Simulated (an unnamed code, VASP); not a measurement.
SnAs2Se in VASP and in the unnamed code

The input INCAR:

```
PREC     = Accurate       # precision mode
ENCUT    = 600            # plane-wave cutoff, eV
EDIFF    = 1E-7           # SCF threshold, eV
ISMEAR   = 0              # smearing method
SIGMA    = 0.1            # smearing width, eV
LREAL    = F              # projectors in reciprocal space
LASPH    = T              # aspherical terms in the spheres
NELM     = 60             # most SCF steps
ALGO     = Fast           # electronic algorithm
ISIF     = 3              # what is computed and relaxed
LWAVE    = F              # write WAVECAR
LCHARG   = F              # write CHGCAR
GGA      = PE             # functional
IBRION   = 2              # ionic algorithm
NSW      = 90             # ionic steps
EDIFFG   = -0.04          # ionic threshold
```

File KPOINTS:

```
regular mesh
0
Gamma
  6 6 2
```

POSCAR

```
SnAs2Se
1.0
    3.8956598818      0.0000000000      0.0000000000
   -1.9478299409      3.3737404221      0.0000000000
    0.0000000000      0.0000000000     14.0493337960
Sn As Se
2 4 2
Direct
    0.3333333333      0.6666666667      0.7500000000
    0.6666666667      0.3333333333      0.2500000000
    0.3333333333      0.6666666667      0.1200054181
    0.6666666667      0.3333333333      0.6200054181
    0.6666666667      0.3333333333      0.8799945819
    0.3333333333      0.6666666667      0.3799945819
    0.0000000000      0.0000000000      0.5000000000
    0.0000000000      0.0000000000      0.0000000000
```

Input for the unnamed code:

```yaml
crystal:
  lattice:
    - [3.8956598818, 0.0, 0.0]
    - [-1.9478299409, 3.3737404221, 0.0]
    - [0.0, 0.0, 14.049333796]
  atoms:
    - { symbol: Sn, position: [0.3333333333, 0.6666666667, 0.75] }
    - { symbol: Sn, position: [0.6666666667, 0.3333333333, 0.25] }
    - { symbol: As, position: [0.3333333333, 0.6666666667, 0.1200054181] }
    - { symbol: As, position: [0.6666666667, 0.3333333333, 0.6200054181] }
    - { symbol: As, position: [0.6666666667, 0.3333333333, 0.8799945819] }
    - { symbol: As, position: [0.3333333333, 0.6666666667, 0.3799945819] }
    - { symbol: Se, position: [0.0, 0.0, 0.5] }
    - { symbol: Se, position: [0.0, 0.0, 0.0] }
basis:
  ecutwfc: 420
kpoints:
  mp_grid: { grid: [6, 6, 2] }
hamiltonian:
  xc: pbe
scf:
  occupations: { method: gaussian, width: 0.1 }
  lower_state_search: "off"
output:
  forces: true
  stress: true
  eigenvalues: true
relax:
  adjacent_minimum: "off"
  f_tol: 0.04
  max_steps: 70
  cell: { stress_tol: 0.4 }
```

Change from the starting cell: species swapped into the Cr2GaC type (P6_3/mmc, No. 194).

Alike in both runs: task relaxation of cell and atoms; functional PBE; k mesh 6 × 6 × 2; occupations gaussian, width 0.1 eV; no spin polarisation.

|  | VASP | unnamed code |
| --- | --- | --- |
| version | VASP 6.6.1 | unnamed code |
| potentials or method | VASP PAW PBE potentials, release 64 (Sn_d, As, Se) | scalar-relativistic, plane waves, PAW |
| plane-wave cutoff (eV) | 600 | 420 |
| valence electrons in the cell | 60 | 120 |

|  | VASP | unnamed code | unnamed code less VASP |
| --- | --- | --- | --- |
| gap on the k mesh at the Fermi level, each at its own relaxed structure (eV) | none | none | - |
| relaxed volume (Å³/atom) | 23.21 | 23.20 | -0.003 |
| relaxed length of the cell vector where the two differ most in proportion (Å) | 13.664 | 13.548 | -0.1158 |

A gap of «none» marks a metal or a gap that the smearing closes. VASP's potentials hold 60 valence electrons a cell and the unnamed code's 120, so a difference there can come from the potentials and not from the codes.

How long it took:

|  | VASP | unnamed code |
| --- | --- | --- |
| wall time | not given | 23 s |
| run on | 1 core | 1 thread |
| processor | virtual AMD Turin | AMD EPYC 9R45 (Zen 5) |
| launch command | `mpirun -np 1 vasp_std > vasp.out` | `dft run input.yaml --threads 1 --pin off --max-ram 2560MiB --backend cpu --events-out ev --progress --plain --runs-dir out` |

Each time is that of a single run on a shared host, so it is rough. The unnamed code's time covers its whole relaxation, of 7 steps. The unnamed code was a development build.
